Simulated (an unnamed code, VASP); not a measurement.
## One calculation of W, two programs

File INCAR:

```
ALGO     = Normal         # electronic algorithm
EDIFF    = 1E-7           # SCF threshold, eV
ENCUT    = 520            # plane-wave cutoff, eV
GGA      = PS             # functional
ISIF     = 2              # what is computed and relaxed
ISMEAR   = 0              # smearing method
LASPH    = True           # aspherical terms in the spheres
LCHARG   = False          # write CHGCAR
LREAL    = False          # projectors in reciprocal space
LWAVE    = False          # write WAVECAR
NBANDS   = 13             # bands
NELM     = 100            # most SCF steps
PREC     = Accurate       # precision mode
SIGMA    = 0.15           # smearing width, eV
```

KPOINTS

```
k-points
0
Gamma
  26 26 26
```

File POSCAR:

```
W
1.0
   -1.5298647342      1.5298647342      1.5298647342
    1.5298647342     -1.5298647342      1.5298647342
    1.5298647342      1.5298647342     -1.5298647342
W
1
Direct
    0.0000000000      0.0000000000      0.0000000000
```

Input for the unnamed code:

```yaml
crystal:
  lattice:
    - [-1.5298647342, 1.5298647342, 1.5298647342]
    - [1.5298647342, -1.5298647342, 1.5298647342]
    - [1.5298647342, 1.5298647342, -1.5298647342]
  atoms:
    - { symbol: W, position: [0.0, 0.0, 0.0] }
basis:
  ecutwfc: 420
kpoints:
  mp_grid: { grid: [26, 26, 26] }
hamiltonian:
  xc: pbesol
scf:
  occupations: { method: gaussian, width: 0.15 }
output:
  forces: true
  stress: true
  eigenvalues: true
```

Change from the starting cell: strain -0.030 along x and y, -0.030 along z, atoms carried along.

Alike in both runs: task single point; functional PBEsol; k mesh 26 × 26 × 26; occupations gaussian, width 0.15 eV; no spin polarisation.

|  | VASP | unnamed code |
| --- | --- | --- |
| version | VASP 6.6.1 | unnamed code |
| potentials or method | VASP PAW PBE potentials, release 64 (W_sv) | scalar-relativistic, plane waves, PAW |
| plane-wave cutoff (eV) | 520 | 420 |
| valence electrons in the cell | 14 | 14 |

The unnamed code gave:

- gap on the k mesh at the Fermi level (eV): none
- pressure (GPa): 35.6

Problem. Estimate VASP's values.

Solution. gap on the k mesh at the Fermi level (eV): none; pressure (GPa): 36.9.

VASP's potentials were made for PBE, not for PBEsol. A gap of «none» marks a metal or a gap that the smearing closes. Both programs put the cell under a high pressure, so it lies far from rest at this level.

Neither program's run includes spin-orbit coupling.

How long it took:

- unnamed code: 6.8 s of wall time on 2 threads of an Intel Xeon at 2.5 GHz (Skylake/Cascade Lake), started by `dft run input.yaml --threads 2 --pin off --max-ram 5120MiB --backend cpu --events-out ev --progress --plain --runs-dir out`.

Each time is that of a single run on a shared host, so it is rough. A time includes anything else that the run computed. The unnamed code was a development build.
